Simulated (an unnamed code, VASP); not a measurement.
**Two plane-wave programs on SnSe**

```xyz
2
Lattice="0.0000 2.9405 2.9405 2.9405 0.0000 2.9405 2.9405 2.9405 0.0000" Properties=species:S:1:pos:R:3 pbc="T T T"
Sn    0.0000    0.0000    0.0000
Se    2.9405    2.9405    2.9405
```

Alike in both runs: functional LDA; k mesh 6 × 6 × 6; occupations gaussian, width 0.02 eV; no spin polarisation.

The unnamed code relaxed the structure, and its values are those at the end. VASP's run is a single point on that final structure, the one shown.

|  | VASP | unnamed code |
| --- | --- | --- |
| version | VASP 6.6.1 | unnamed code |
| potentials or method | VASP PAW LDA potentials, release 64 (Sn_d, Se) | scalar-relativistic, plane waves, PAW |
| plane-wave cutoff (eV) | 500 | 420 |
| valence electrons in the cell | 20 | 30 |

|  | VASP | unnamed code | unnamed code less VASP |
| --- | --- | --- | --- |
| gap on the k mesh at the Fermi level (eV) | 0.94 | 0.92 | -0.022 |
| least direct gap on the mesh (eV) | 0.94 | 0.92 | -0.022 |
| pressure (GPa) | 0.1 | 0.0 | -0.15 |

The unnamed code warns that its potentials were made for another functional, while VASP's fit it. LDA's correlation is that of Perdew and Zunger in VASP and of Perdew and Wang (1992) in the unnamed code. VASP's potentials hold 20 valence electrons a cell and the unnamed code's 30, so a difference there can come from the potentials and not from the codes.

Cost of the runs:

|  | unnamed code | VASP |
| --- | --- | --- |
| wall time | 3.3 s | not given |
| run on | 2 threads | 1 core |
| processor | Intel Xeon at 2.3 GHz | Intel Xeon 8259CL |
| launch command | `dft run input.yaml --threads 2 --pin off --max-ram 6144MiB --backend cpu --events-out ev --progress --plain --runs-dir out` | `mpirun -np 1 vasp_std > vasp.out` |

Each time is that of a single run on a host shared with other jobs, which can slow it. The unnamed code's time covers its whole relaxation, of 5 steps. The unnamed code was a development build.
